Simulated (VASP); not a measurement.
Runs of VASP 6.6.1 on PbO. The structure is that of space group P4/nmm (No. 129), or close to it. The cells are those of the table. 

```csv
level,potentials or basis,spin,cell,k mesh,cutoff (eV),smearing,grid for exact exchange (PRECFOCK),share of exact exchange,screening parameter,gap on the mesh (eV),pressure (GPa),moment (μB),largest force (eV/Å)
PBEsol,"VASP PAW PBE potentials, release 64 (Pb_d, O)","non-collinear, zero start, SOC","a = 3.990, b = 3.990, c = 5.010 Å, 4 atoms",7 × 7 × 6,600,fermi-dirac 0.05 eV,-,-,-,-,(a),0.00,0.26
HSE06,"VASP PAW PBE potentials, release 64 (Pb_d, O)",off,"a = 3.990, b = 3.990, c = 5.010 Å, 4 atoms",5 × 5 × 4,520,gaussian 0.05 eV,Normal,0.25,0.2079 1/Å,2.26,-0.7,-,0.59
PBE,"VASP PAW PBE potentials, release 64 (Pb_d, O)","non-collinear, zero start, SOC","a = 3.936, b = 3.936, c = 4.942 Å, 4 atoms",7 × 7 × 6,600,fermi-dirac 0.05 eV,-,-,-,-,6.8,0.00,0.61
BLYP,"VASP PAW PBE potentials, release 64 (Pb_d, O_h)",off,"a = 4.016, b = 4.016, c = 5.043 Å, 4 atoms",7 × 7 × 6,1340,fermi-dirac 0.05 eV,-,-,-,1.54,(b),-,0.05
```

Fill in the values left out.

(a) -1.0; (b) 5.1.

Caveats: the PAW data sets were made with another functional, which shifts forces and pressure a little (at least some runs); spin-orbit coupling is left out, which moves the levels of the heavy elements (at least some runs); the cell stands under pressure (at least some runs).

A k mesh can miss the band edges, and rows without SOC leave out spin-orbit coupling on Pb.

Wall times with 4 atoms in the input: PBEsol single point with spin-orbit coupling, 3.6 min on one MPI rank; BLYP single point, 8.6 min on one MPI rank; PBE single point with spin-orbit coupling, 10 min on one MPI rank; HSE06 single point, 33 min on 4 MPI ranks. They ran on various AMD EPYC and Intel Xeon processors. The times give a sense of scale, and aren't a controlled comparison. The hosts were shared with other jobs, which can slow a run.
